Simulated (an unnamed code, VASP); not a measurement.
**Ru in VASP and in the unnamed code**

```xyz
2
Lattice="2.7058 0.0000 0.0000 -1.3529 2.3433 0.0000 0.0000 0.0000 4.4532" Properties=species:S:1:pos:R:3 pbc="T T T"
Ru    0.0000    1.5622    1.1133
Ru    1.3529    0.7811    3.3399
```

Change from the starting cell: strain +0.000 along x and y, +0.040 along z, atoms carried along.

Alike in both runs: task single point; functional PBEsol; k mesh 24 × 24 × 12; occupations gaussian, width 0.15 eV; no spin polarisation.

```csv
,VASP,unnamed code
version,VASP 6.6.1,unnamed code
potentials or method,"VASP PAW PBE potentials, release 64 (Ru_pv)","scalar-relativistic, plane waves, PAW"
plane-wave cutoff (eV),520,420
valence electrons in the cell,28,32
```

The unnamed code gave:

| Property | Result |
| --- | --- |
| gap on the k mesh at the Fermi level (eV) | none |
| pressure (GPa) | -17.4 |
| traceless stress, the component that is largest in VASP (GPa) | -11.92 |

Task: Which values does VASP return?

Result: gap on the k mesh at the Fermi level (eV): none; pressure (GPa): -17.5; traceless stress, the component that is largest in VASP (GPa): -11.90.

VASP's potentials were made for PBE, not for PBEsol. A gap of «none» marks a metal or a gap that the smearing closes. VASP's potentials hold 28 valence electrons a cell and the unnamed code's 32, so a difference there can come from the potentials and not from the codes.

Cost of the runs:

|  | VASP | unnamed code |
| --- | --- | --- |
| wall time | not given | 8.6 s |
| run on | 1 core | 1 thread |
| processor | AMD EPYC 7R13 (Zen 3) | Intel Xeon Platinum 8488C (Sapphire Rapids) |
| launch command | `mpirun -np 1 vasp_std > vasp.out` | `dft run input.yaml --threads 1 --pin off --max-ram 2560MiB --backend cpu --events-out ev --progress --plain --runs-dir out` |

Each time is that of a single run on a shared host, so it is rough. A time includes anything else that the run computed. The unnamed code was a development build.
